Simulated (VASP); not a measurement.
# InSb3 (Fm-3m) in VASP: further runs

InSb3 is run at these levels: PBE+D3(BJ); tasks: single point.

All numbers are computed with VASP 6.6.1; they aren't measurements. Logs are shortened: lines on timing, memory, paths and dates and some standing lists are left out, and cuts for length are marked.

## (1) The cell of the first run

Symmetry: Fm-3m, No. 225, cubic system. The conventional cell has a = 7.145 Å, b = 7.145 Å, c = 7.145 Å, α = 90.00°, β = 90.00°, γ = 90.00°. In (site symmetry m-3m) has 14 Sb at 3.09 to 3.57 Å within 4.1 Å. Within 4.1 Å of Sb (site symmetry -43m) lie 4 In at 3.09 Å and 10 Sb at 3.09 to 3.57 Å. Within 4.1 Å of Sb (site symmetry m-3m) lie 8 Sb at 3.09 Å and 6 In at 3.57 Å.

## (2) Single point, PBE+D3(BJ) (22.80 Å³/atom)

Contents of INCAR:

```
PREC = Accurate
ENCUT = 520
EDIFF = 1E-7
ISMEAR = 0
SIGMA = 0.1
LREAL = F
LASPH = T
NELM = 60
ALGO = Normal
ISIF = 2
LWAVE = F
LCHARG = T
GGA = PE
IVDW = 12
LELF = T
LVHAR = T
NBANDS = 22
```

Contents of KPOINTS:

```
regular mesh
0
Gamma
  10 10 10
```

Contents of POSCAR:

```
InSb3
1.0
    0.0000000000      3.5724084081      3.5724084081
    3.5724084081      0.0000000000      3.5724084081
    3.5724084081      3.5724084081      0.0000000000
In Sb
1 3
Direct
    0.0000000000      0.0000000000      0.0000000000
    0.2500000000      0.2500000000      0.2500000000
    0.7500000000      0.7500000000      0.7500000000
    0.5000000000      0.5000000000      0.5000000000
```

Potentials or basis: VASP PAW PBE potentials, release 64 (In_d, Sb).

Started as:

```bash
$ cat potpaw_PBE.64/In_d/POTCAR potpaw_PBE.64/Sb/POTCAR > POTCAR
$ mpirun -np 1 vasp_std > vasp.out
```

OUTCAR:

```text
PREC = Accurate
   ENCUT = 520
   EDIFF = 1E-7
   ISMEAR = 0
   LREAL = F
   LASPH = T
   NELM = 60
   ISIF = 2
   GGA = PE
   IVDW = 12
 IVDW          = 12

 ion  position               nearest neighbor table
   1  0.000  0.000  0.000-   2 3.09   3 3.09   3 3.09   3 3.09   3 3.09   2 3.09   2 3.09   2 3.09
                             4 3.57   4 3.57   4 3.57   4 3.57   4 3.57   4 3.57
   2  0.250  0.250  0.250-   1 3.09   4 3.09   1 3.09   1 3.09   1 3.09   4 3.09   4 3.09   4 3.09
                             3 3.57   3 3.57   3 3.57   3 3.57   3 3.57   3 3.57
   3  0.750  0.750  0.750-   1 3.09   4 3.09   4 3.09   4 3.09   4 3.09   1 3.09   1 3.09   1 3.09
                             2 3.57   2 3.57   2 3.57   2 3.57   2 3.57   2 3.57
   4  0.500  0.500  0.500-   2 3.09   3 3.09   2 3.09   2 3.09   2 3.09   3 3.09   3 3.09   3 3.09
                             1 3.57   1 3.57   1 3.57   1 3.57   1 3.57   1 3.57

  LATTYP: Found a face centered cubic cell.
 ALAT       =     7.1448168162

  Lattice vectors:

 A1 = (   0.0000000000,   3.5724084081,   3.5724084081)
 A2 = (   3.5724084081,   0.0000000000,   3.5724084081)
 A3 = (   3.5724084081,   3.5724084081,   0.0000000000)

Analysis of symmetry for initial positions (statically):
=====================================================================
 Subroutine PRICEL returns:
 Original cell was already a primitive cell.

 Routine SETGRP: Setting up the symmetry group for a
 face centered cubic supercell.

 Subroutine GETGRP returns: Found 48 space group operations
 (whereof 48 operations were pure point group operations)
 out of a pool of 48 trial point group operations.

The static configuration has the point symmetry O_h .

Analysis of symmetry for dynamics (positions and initial velocities):
=====================================================================
 Subroutine PRICEL returns:
 Original cell was already a primitive cell.

 Routine SETGRP: Setting up the symmetry group for a
 face centered cubic supercell.

 Subroutine GETGRP returns: Found 48 space group operations
 (whereof 48 operations were pure point group operations)
 out of a pool of 48 trial point group operations.

The dynamic configuration has the point symmetry O_h .

 Subroutine INISYM returns: Found 48 space group operations
 (whereof 48 operations are pure point group operations),
 and found     1 'primitive' translations

[... 96 lines left out ...]
   ENCUT  =  520.0 eV  38.22 Ry    6.18 a.u.   9.39  9.39  9.39*2*pi/ulx,y,z
   NELM   =     60;   NELMIN=  2; NELMDL= -5     # of ELM steps
   EDIFF  = 0.1E-06   stopping-criterion for ELM
   LREAL  =      F    real-space projection
   EDIFFG = 0.1E-05   stopping-criterion for IOM
   NSW    =      0    number of steps for IOM
   IBRION =     -1    ionic relax: 0-MD 1-quasi-New 2-CG
   NFREE  =      0    steps in history (QN), initial steepest desc. (CG)
   ISIF   =      2    stress and relaxation
   ISYM   =      2    0-nonsym 1-usesym 2-fastsym
   POTIM  = 0.5000    time-step for ionic-motion
   TEBEG  =    0.0;   TEEND  =   0.0 temperature during run
   PSTRESS=    0.0 pullay stress
   NELECT =      28.0000    total number of electrons
   NUPDOWN=      -1.0000    fix difference up-down
   EMIN   =  10.00;   EMAX   =-10.00  energy-range for DOS
   EFERMI =   0.00;   METHOD = LEGACY
   ISMEAR =     0;   SIGMA  =   0.10  broadening in eV -4-tet -1-fermi 0-gaus
   EFERMI_NEDOS =   21; number of points for ismear=-14 and -15
   IALGO  =     38    algorithm
   IMIX   =      4    mixing-type and parameters
     AMIX     =   0.40;   BMIX     =  1.00
     AMIX_MAG =   1.60;   BMIX_MAG =  1.00
  volume/ion in A,a.u.               =      22.80       153.83
  Fermi-wavevector in a.u.,A,eV,Ry     =   1.104476  2.087158 16.597311  1.219868
  Thomas-Fermi vector in A             =   2.240950
   LORBIT       =      0    0 simple, 1 ext, 2 COOP (PROOUT), +10 PAW based schemes
   GGA     = PE    functional components
   LHFCALC =     F    Hartree Fock is set to
   AEXX    =    0.0000 exact exchange contribution
   IVDW    =    12    specifies the selected vdW correction
   LEPSILON=     F    determine dielectric tensor
   LRPA    =     F    only Hartree local field effects (RPA)
 non-spin polarized calculation
 Gauss-broadening in eV      SIGMA  =   0.10
  energy-cutoff  :      520.00
  volume of cell :       91.18
 maximum number of plane-waves:      2481
 NGX is ok and might be reduce to    40

 number of electron      27.9999999 magnetization

 Free energy of the ion-electron system (eV)
  ---------------------------------------------------
  ext. energy  EPLUGINS =         0.00000000
  ---------------------------------------------------
  free energy    TOTEN  =       -13.63876657 eV

  energy without entropy =      -13.63152553  energy(sigma->0) =      -13.63514605

 E-fermi :  10.3364     XC(G=0): -10.9667

 val. band max:       10.3353267562   @ k =   0.2000   0.1000   0.0000
 cond. band min:      10.3566459720   @ k =  -0.1000   0.1000   0.0000
 fundamental gap:      0.0213192158
 Fermi energy:        10.3364403205

 k-point     1 :       0.0000    0.0000    0.0000
  band No.  band energies     occupation
      1      -4.3016      2.00000
      2      -4.3016      2.00000
      3      -4.3016      2.00000
      4      -4.2408      2.00000
      5      -4.2408      2.00000
      6      -3.2609      2.00000
[... 589 lines left out ...]
     21      15.1564      0.00000
     22      15.5558      0.00000

 [... further k-points ...]

------------------------ aborting loop because EDIFF is reached ----------------------------------------

 Edisp (eV)   -2.22440

 E8    (eV) :    -1.0417

  FORCE on cell =-STRESS in cart. coord.  units (eV):
  Direction    XX          YY          ZZ          XY          YZ          ZX
  --------------------------------------------------------------------------------------
  -------------------------------------------------------------------------------------
  Total       5.93213     5.93213     5.93213     0.00000     0.00000     0.00000
  in kB     104.23368   104.23368   104.23368     0.00000     0.00000     0.00000
  external pressure =      104.23 kB  Pullay stress =        0.00 kB

 VOLUME and BASIS-vectors are now :
 -----------------------------------------------------------------------------
  energy-cutoff  :      520.00
  volume of cell :       91.18
      direct lattice vectors                 reciprocal lattice vectors
     0.000000000  3.572408408  3.572408408    -0.139961601  0.139961601  0.139961601
     3.572408408  0.000000000  3.572408408     0.139961601 -0.139961601  0.139961601
     3.572408408  3.572408408  0.000000000     0.139961601  0.139961601 -0.139961601

 POSITION                                       TOTAL-FORCE (eV/Angst)
 -----------------------------------------------------------------------------------
      0.00000      0.00000      0.00000        -0.000000     -0.000000     -0.000000
      1.78620      1.78620      1.78620        -0.000000     -0.000000     -0.000000
      5.35861      5.35861      5.35861         0.000000      0.000000      0.000000
      3.57241      3.57241      3.57241        -0.000000     -0.000000     -0.000000
 -----------------------------------------------------------------------------------
    total drift:                               -0.000000      0.000000      0.000000

  FREE ENERGIE OF THE ION-ELECTRON SYSTEM (eV)
  ---------------------------------------------------
  free  energy   TOTEN  =       -15.8631690979 eV

  energy  without entropy=      -15.8559280522  energy(sigma->0) =      -15.85954858
```

OSZICAR:

```text
N       E                     dE             d eps       ncg     rms          rms(c)
DAV:   1     0.199340434868E+03    0.19934E+03   -0.11181E+04  2068   0.124E+03
DAV:   2     0.345510284431E+01   -0.19589E+03   -0.18827E+03  2260   0.312E+02
DAV:   3    -0.131149584003E+02   -0.16570E+02   -0.16067E+02  2550   0.908E+01
DAV:   4    -0.136660343853E+02   -0.55108E+00   -0.54921E+00  2402   0.166E+01
DAV:   5    -0.136900499816E+02   -0.24016E-01   -0.24013E-01  2996   0.368E+00    0.518E+00
DAV:   6    -0.136509508633E+02    0.39099E-01   -0.62395E-02  2660   0.398E+00    0.291E+00
DAV:   7    -0.136393878222E+02    0.11563E-01   -0.27052E-02  2864   0.207E+00    0.317E-01
DAV:   8    -0.136387415544E+02    0.64627E-03   -0.29568E-03  2674   0.742E-01    0.103E-01
DAV:   9    -0.136387691656E+02   -0.27611E-04   -0.23019E-04  2462   0.109E-01    0.286E-02
DAV:  10    -0.136387660310E+02    0.31346E-05   -0.12429E-05  3008   0.259E-02    0.725E-03
DAV:  11    -0.136387678621E+02   -0.18311E-05   -0.17460E-06  2432   0.112E-02    0.479E-03
DAV:  12    -0.136387670510E+02    0.81113E-06   -0.77913E-08  1448   0.341E-03    0.196E-03
DAV:  13    -0.136387666152E+02    0.43581E-06   -0.23320E-08  1298   0.145E-03    0.419E-04
DAV:  14    -0.136387665739E+02    0.41315E-07   -0.54255E-09  1244   0.746E-04
   1 F= -.15863169E+02 E0= -.15859549E+02  d E =-.724105E-02
```

stdout:

```text
POSCAR found type information on POSCAR InSb
 POSCAR found :  2 types and       4 ions
 scaLAPACK will be used
 LDA part: xc-table for (Slater+PW92), standard interpolation
 POSCAR, INCAR and KPOINTS ok, starting setup
 FFT: planning ... GRIDC
 FFT: planning ... GRID_SOFT
 FFT: planning ... GRID
 WAVECAR not read
 entering main loop
```

It took 93 s on 1 thread of Intel Xeon 8481C, shared host; peak memory 0.3 GiB.

Results:

- Free energy: -15.8632 eV
- Pressure: 10.4 GPa
- Band gap on the k mesh: zero (bands 14 and 15 overlap by 3.43 eV)
- Dispersion energy per atom: -0.556 eV

Levels at points of the mesh, in eV from the Fermi level:
```csv
k point,band 11,band 12,band 13,band 14,band 15,band 16,band 17,band 18
"(0.00, 0.00, 0.00)",-2.97,-2.86,-2.86,-2.86,-1.46,-0.95,-0.95,-0.95
"(0.50, 0.00, 0.00)",-4.06,-3.22,-3.22,0.23,0.41,2.29,2.29,3.19
"(0.50, 0.50, 0.00)",-6.08,1.08,1.22,1.22,2.16,2.18,2.18,2.26
```

Caveat: the cell stands under pressure; spin-orbit coupling is left out, which moves the levels of the heavy elements.

## (3) Single point, PBE+D3(BJ) (23.57 Å³/atom)

This run uses another cell than the first one, of 23.57 Å³/atom.

Contents of INCAR:

```
SYSTEM = InSb3
  PREC = Accurate
  ENCUT = 520
  EDIFF = 1E-6
  ISMEAR = 0
  SIGMA = 0.1
  LREAL = .False.
  LASPH = .True.
  NELM = 60
  ALGO = Normal
  ISIF = 2
  LWAVE = .False.
  LCHARG = .False.
  GGA = PE
  IVDW = 12
  NBANDS = 22
```

Contents of KPOINTS:

```
regular mesh
0
Gamma
  10 10 10
  0 0 0
```

Contents of POSCAR:

```
InSb3
1.0
    0.0000000000      3.6125511883      3.6125511883
    3.6125511883      0.0000000000      3.6125511883
    3.6125511883      3.6125511883      0.0000000000
In Sb
1 3
Direct
    0.0000000000      0.0000000000      0.0000000000
    0.2500000000      0.2500000000      0.2500000000
    0.7500000000      0.7500000000      0.7500000000
    0.5000000000      0.5000000000      0.5000000000
```

Potentials or basis: VASP PAW PBE potentials, release 64 (In_d, Sb).

Started as:

```bash
$ cat potpaw_PBE.64/In_d/POTCAR potpaw_PBE.64/Sb/POTCAR > POTCAR
$ mpirun -np 1 vasp_std > vasp.out
```

Run time: 77 s. Hardware: 1 thread of Intel Xeon 8481C, shared host; peak memory 0.3 GiB.

The run converged. Its results:

* Free energy: -16.0322 eV
* Pressure: 7.1 GPa
* Band gap on the k mesh: zero (bands 14 and 15 overlap by 3.29 eV)
* Dispersion energy per atom: -0.537 eV

Levels at points of the mesh, in eV from the Fermi level:
```tsv
k point	band 12	band 13	band 14	band 15	band 16	band 17
(0.00, 0.00, 0.00)	-2.76	-2.76	-2.76	-1.63	-0.90	-0.90
(0.50, 0.00, 0.00)	-3.10	-3.10	0.12	0.31	2.22	2.22
(0.50, 0.50, 0.00)	0.93	1.15	1.15	1.98	2.11	2.11
```

Caveat: the cell stands under pressure; spin-orbit coupling is left out, which moves the levels of the heavy elements.

## (4) Single point, PBE+D3(BJ) (24.35 Å³/atom)

This run uses another cell than the first one, of 24.35 Å³/atom.

Contents of INCAR:

```
SYSTEM = InSb3
ALGO = Normal
EDIFF = 1E-6
ENCUT = 520
GGA = PE
ISIF = 2
ISMEAR = 0
IVDW = 12
LASPH = .TRUE.
LCHARG = .FALSE.
LREAL = .FALSE.
LWAVE = .FALSE.
NBANDS = 22
NELM = 100
PREC = Accurate
SIGMA = 0.1
```

Contents of KPOINTS:

```
k-points
0
G
  10 10 10
  0 0 0
```

Contents of POSCAR:

```
InSb3
1.0
    0.0000000000      3.6518211257      3.6518211257
    3.6518211257      0.0000000000      3.6518211257
    3.6518211257      3.6518211257      0.0000000000
In Sb
1 3
Direct
    0.0000000000      0.0000000000      0.0000000000
    0.2500000000      0.2500000000      0.2500000000
    0.7500000000      0.7500000000      0.7500000000
    0.5000000000      0.5000000000      0.5000000000
```

Started as:

```bash
$ cat potpaw_PBE.64/In_d/POTCAR potpaw_PBE.64/Sb/POTCAR > POTCAR
$ mpirun -np 1 vasp_std > vasp.out
```

Run time: 80 s. Hardware: 1 thread of Intel Xeon 8481C, shared host; peak memory 0.3 GiB.

The run converged. Its results:

```
Free energy                : -16.1413 eV
Pressure                   : 4.2 GPa
Band gap on the k mesh     : zero (bands 14 and 15 overlap by 3.16 eV)
Dispersion energy per atom : -0.520 eV
```

Levels at points of the mesh, in eV from the Fermi level:
```
           k point  band 10  band 11  band 12  band 13  band 14  band 15  band 16  band 17  band 18  band 19
(0.00, 0.00, 0.00)    -2.79    -2.79    -2.67    -2.67    -2.67    -1.80    -0.85    -0.85    -0.85     3.37
(0.50, 0.00, 0.00)    -3.82    -3.82    -2.98    -2.98     0.03     0.22     2.16     2.16     3.14     3.14
(0.50, 0.50, 0.00)    -5.69    -5.69     0.79     1.09     1.09     1.80     2.04     2.04     2.05     4.58
```

Caveat: the cell stands under pressure; spin-orbit coupling is left out, which moves the levels of the heavy elements.

## (5) Overview

| cell | gap on the mesh (eV) | pressure (GPa) |
| --- | --- | --- |
| a = 5.052 Å, angles 60.0°, 4 atoms | none | 10.4 |
| a = 5.109 Å, angles 60.0°, 4 atoms | none | 7.1 |
| a = 5.164 Å, angles 60.0°, 4 atoms | none | 4.2 |

Alike in all rows: task single point; level PBE+D3(BJ); potentials or basis VASP PAW PBE potentials, release 64 (In_d, Sb); no spin polarisation; k mesh 10 × 10 × 10; cutoff (eV) 520; smearing gaussian 0.1 eV.

Caveats: the cell stands under pressure; spin-orbit coupling is left out, which moves the levels of the heavy elements.

Absolute energies hang on the potentials; compare differences alone.

The gap in the log of VASP goes by the Fermi energy; the results here count the filled bands.